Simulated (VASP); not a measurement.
MgRuO: relaxation of cell and atoms with PBE

MgRuO:

```xyz
3
Lattice="4.2378 0.0000 0.0000 -2.1189 3.6700 0.0000 0.0000 0.0000 2.5904" Properties=species:S:1:pos:R:3 pbc="T T T"
Mg    2.1189    1.2233    1.2952
Ru    0.0000    2.4467    1.2952
O     0.0000    0.0000    0.0000
```

```yaml
Program: VASP 6.6.1
Task: relaxation of cell and atoms
Functional: PBE
Potentials_or_basis: VASP PAW PBE potentials, release 64 (Mg, Ru_pv, O)
Cutoff: 600 eV
k_mesh: 6 × 6 × 6
Occupations: gaussian, width 0.1 eV
Spin: collinear spin, ferromagnetic start
Starting_moments: "[0.0, 0.3, 0.15] μB"
Dipole_correction: no
Further_INCAR_settings: ALGO = Normal; EDIFF = 1e-07; IBRION = 2; EDIFFG = -0.04; NSW = 90; ISIF = 3
```

```
Relaxed volume                                        : 13.57 Å³/atom
Relaxed cell                                          : a = 4.240 Å, b = 4.240 Å, c = 2.614 Å, α = 90.00°, β = 90.00°, γ = 120.00°
Space group after relaxing (to 0.05 Å)                : P-6m2 (No. 187)
Energy gained by relaxing                             : 0.7 meV/atom
Ionic steps                                           : 2
Pressure after relaxing                               : -0.3 GPa
Net moment                                            : 0.44 μB per cell
Site moments                                          : Mg -0.00; Ru +0.31; O +0.12 μB
Valence electrons inside the program's atomic spheres : Mg 0.45; Ru 12.56; O 4.74
```

Stress tensor (GPa, compression positive):
```
-0.17  0.00  0.00
 0.00 -0.17  0.00
 0.00  0.00 -0.41
```

Step by step:
```tsv
step	energy change (eV)	largest force (eV/Å)	pressure (GPa)	volume (Å³)
1	0.0000	0.0000	0.85	40.29
2	-0.0021	0.0000	-0.25	40.70
```

Final structure:
```yaml
crystal:
  lattice:
    - [4.23997, 0.00000, 0.00000]
    - [-2.11998, 3.67192, 0.00000]
    - [0.00000, 0.00000, 2.61426]
  atoms:
    - { symbol: Mg, position: [0.66667, 0.33333, 0.50000] }
    - { symbol: Ru, position: [0.33333, 0.66667, 0.50000] }
    - { symbol: O, position: [0.00000, 0.00000, 0.00000] }
```

Levels at points of the mesh, in eV from the Fermi level:
Spin up:
| k point | band 7 | band 8 | band 9 | band 10 | band 11 | band 12 | band 13 | band 14 | band 15 |
| --- | --- | --- | --- | --- | --- | --- | --- | --- | --- |
| (0.00, 0.00, 0.00) | -4.12 | -3.30 | -0.35 | -0.35 | -0.28 | 0.70 | 0.70 | 5.48 | 5.48 |
| (0.50, 0.00, 0.00) | -3.59 | -1.87 | -1.19 | -0.57 | 0.54 | 0.67 | 1.00 | 1.93 | 6.10 |
| (0.00, 0.00, 0.50) | -3.33 | -1.29 | -1.29 | -1.02 | -1.02 | 0.59 | 1.06 | 6.20 | 9.92 |
| (0.50, 0.00, 0.50) | -3.91 | -1.66 | -0.89 | -0.55 | -0.44 | -0.02 | 4.44 | 5.41 | 5.46 |
Spin down:
| k point | band 9 | band 10 | band 11 | band 12 | band 13 | band 14 |
| --- | --- | --- | --- | --- | --- | --- |
| (0.00, 0.00, 0.00) | -0.13 | -0.13 | -0.13 | 0.92 | 0.92 | 5.54 |
| (0.50, 0.00, 0.00) | -0.99 | -0.40 | 0.65 | 0.89 | 1.21 | 2.11 |
| (0.00, 0.00, 0.50) | -1.07 | -0.81 | -0.81 | 0.80 | 1.03 | 6.35 |
| (0.50, 0.00, 0.50) | -0.70 | -0.32 | -0.19 | 0.19 | 4.46 | 5.46 |

It took 72 s on 1 thread of Intel Xeon 6975P-C, with other jobs on the host, peak memory 0.23 GiB.

Caveat: the k points lie up to 0.40 Å⁻¹ apart in the final cell.
